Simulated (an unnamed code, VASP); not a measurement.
# One calculation of BP, two programs

File INCAR:

```
SYSTEM = BP
PREC = Accurate
ENCUT = 420
EDIFF = 1E-6
ISMEAR = 0
SIGMA = 0.04
LREAL = .FALSE.
LASPH = .TRUE.
NELM = 120
ALGO = Normal
ISIF = 2
LWAVE = .FALSE.
LCHARG = .FALSE.
LDIPOL = .TRUE.
IDIPOL = 3
DIPOL = 0.5 0.5 0.593
GGA = PE
IVDW = 12
NBANDS = 11
GGA_COMPAT = .FALSE.
NELMDL = -8
```

Contents of KPOINTS:

```
Automatic mesh
0
G
  12 12 1
  0 0 0
```

Contents of POSCAR:

```
BP
1.0
    3.1484574320      0.0000000000      0.0000000000
   -1.5742287160      2.7266441189      0.0000000000
    0.0000000000      0.0000000000     18.2000000000
B P
1 1
Direct
    0.3333333333      0.6666666667      0.5923828422
    0.0000000000      0.0000000000      0.5927233677
```

Input for the unnamed code:

```yaml
crystal:
  lattice:
    - [3.148457432, 0.0, 0.0]
    - [-1.574228716, 2.7266441189, 0.0]
    - [0.0, 0.0, 18.2]
  atoms:
    - { symbol: B, position: [0.3333333333, 0.6666666667, 0.5923828422] }
    - { symbol: P, position: [0.0, 0.0, 0.5927233677] }
basis:
  ecutwfc: 420
kpoints:
  mp_grid: { grid: [12, 12, 1] }
hamiltonian:
  xc: pbe
  dispersion: d3bj
  pseudopotentials: { kind: paw, paw: { folder: soft_1 } }
scf:
  occupations: { method: gaussian, width: 0.04 }
  n_extra_bands: 6
  max_iter: 160
output:
  forces: true
  eigenvalues: true
  write_density: true
  write_potential: true
  elf: true
  volumetric_format: npy
efield:
  axis: 3
  dipole_correction: true
```

Alike in both runs: task single point; functional PBE; dispersion D3(BJ); k mesh 12 × 12 × 1; occupations gaussian, width 0.04 eV; no spin polarisation.

|  | VASP | unnamed code |
| --- | --- | --- |
| version | VASP 6.6.1 | unnamed code |
| potentials or method | VASP PAW PBE potentials, release 64 (B, P), cutoff 420 eV | scalar-relativistic, plane waves, PAW |
| valence electrons in the cell | 8 | 8 |

VASP gave:

- gap on the k mesh at the Fermi level (eV): 0.84
- least direct gap on the mesh (eV): 0.84
- rms of the force components (eV/Å): 0.008

**Question.** Which values does the unnamed code return?

**Answer.** gap on the k mesh at the Fermi level (eV): 0.83; least direct gap on the mesh (eV): 0.83; rms of the force components (eV/Å): 0.008.

Atom by atom the forces differ by 0.000 eV/Å (rms over components). The unnamed code's warnings: xc potential rough in thin density.

Time and hardware:

|  | unnamed code | VASP |
| --- | --- | --- |
| wall time | 1.5 s | not given |
| run on | 2 threads | 1 core |
| processor | AMD EPYC 7R43 (Zen 3) | Intel Xeon 8259CL |
| launch command | `dft run input.yaml --threads 2 --pin off --max-ram 5120MiB --backend cpu --events-out ev --progress --plain --runs-dir out` | `mpirun -np 1 vasp_std > vasp.out` |

Each run was timed once on a shared host, so it is rough. A run may also have computed things that aren't shown. The unnamed code was a development build.
